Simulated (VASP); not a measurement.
SbAs:

```
Sb As
1.0
     2.03271    1.17359    3.71659
    -2.03271    1.17359    3.71659
     0.00000   -2.34718    3.71659
Sb As
1 1
Cartesian
  0.0000 0.0000 2.5544
  0.0000 0.0000 8.5954
```

- Program: VASP 6.6.1
- Task: relaxation of cell and atoms
- Functional: BLYP
- Dispersion: D3(BJ)
- Potentials or basis: VASP PAW PBE potentials, release 64 (Sb, As)
- Cutoff: 500 eV
- k mesh: 6 × 6 × 6
- Occupations: fermi-dirac, width 0.1 eV
- Spin: no spin polarisation

At the start: pressure -0.5 GPa; volume 26.60 Å³/atom.

Q: Where does the relaxation end?

A: Over 6 steps the energy falls by 7.2 meV/atom and the volume is 25.77 Å³/atom (-3.1 %); space group R3m (No. 160, to 0.1 Å) before and after.

The path:
| step | energy change (eV) | largest force (eV/Å) | pressure (GPa) | volume (Å³) |
| --- | --- | --- | --- | --- |
| 1 | 0.0000 | 0.1849 | -0.51 | 53.20 |
| 2 | -0.0066 | 0.1501 | -0.16 | 52.55 |
| 3 | -0.0125 | 0.0812 | 0.73 | 51.19 |
| 4 | -0.0132 | 0.1071 | -0.50 | 51.74 |
| 5 | -0.0143 | 0.0272 | 0.03 | 51.49 |
| 6 | -0.0144 | 0.0096 | 0.01 | 51.53 |

Final structure:
```yaml
crystal:
  lattice:
    - [2.03818, 1.17675, 3.58091]
    - [-2.03818, 1.17675, 3.58091]
    - [0.00000, -2.35349, 3.58091]
  atoms:
    - { symbol: Sb, position: [0.23214, 0.23214, 0.23214] }
    - { symbol: As, position: [0.76786, 0.76786, 0.76786] }
```

Caveat: the dispersion term is far too large for a dense solid, which distorts pressure and volume; the PAW data sets were made with another functional, which shifts forces and pressure a little.

The BLYP+D3(BJ) cell relaxation behind this (2 atoms in its input) took 2.8 min (wall time) on one MPI rank of Intel Xeon 8481C. Command: `mpirun -np 1 vasp_std > vasp.out`. The host was shared with other jobs.
